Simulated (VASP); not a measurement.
LaP, 2 atoms in the cell. Symmetry: Fm-3m, No. 225, cubic system. The conventional cell has a = 5.695 Å, b = 5.695 Å, c = 5.695 Å, α = 90.00°, β = 90.00°, γ = 90.00°. Within 3.8 Å of La (site symmetry m-3m) lie 6 P at 2.85 Å. P (site symmetry m-3m) has 6 La at 2.85 Å within 3.8 Å. 

| Item | Value |
| --- | --- |
| Program | VASP 6.6.1 |
| Task | single point |
| Functional | PBEsol |
| Potentials or basis | VASP PAW PBE potentials, release 64 (La, P) |
| Cutoff | 500 eV |
| k mesh | 12 × 12 × 12 |
| Occupations | gaussian, width 0.05 eV |
| Spin | no spin polarisation |
| Dipole correction | no |
| Further INCAR settings | ALGO = Normal; EDIFF = 1e-06; NBANDS = 15 |

Potentials or basis: VASP PAW PBE potentials, release 64 (La, P).

The run is started by

```console
$ cat potpaw_PBE.64/La/POTCAR potpaw_PBE.64/P/POTCAR > POTCAR
$ mpirun -np 1 vasp_std > vasp.out
```

Hardware: 1 thread of Intel(R) Xeon(R) Processor (Emerald Rapids), with other jobs on the host.

Q: Estimate the wall time of this run.

A: Run time: 69 s on 1 thread of Intel(R) Xeon(R) Processor (Emerald Rapids), with other jobs on the host, peak memory 0.22 GiB. Counts: scf iterations 15, k points 72.
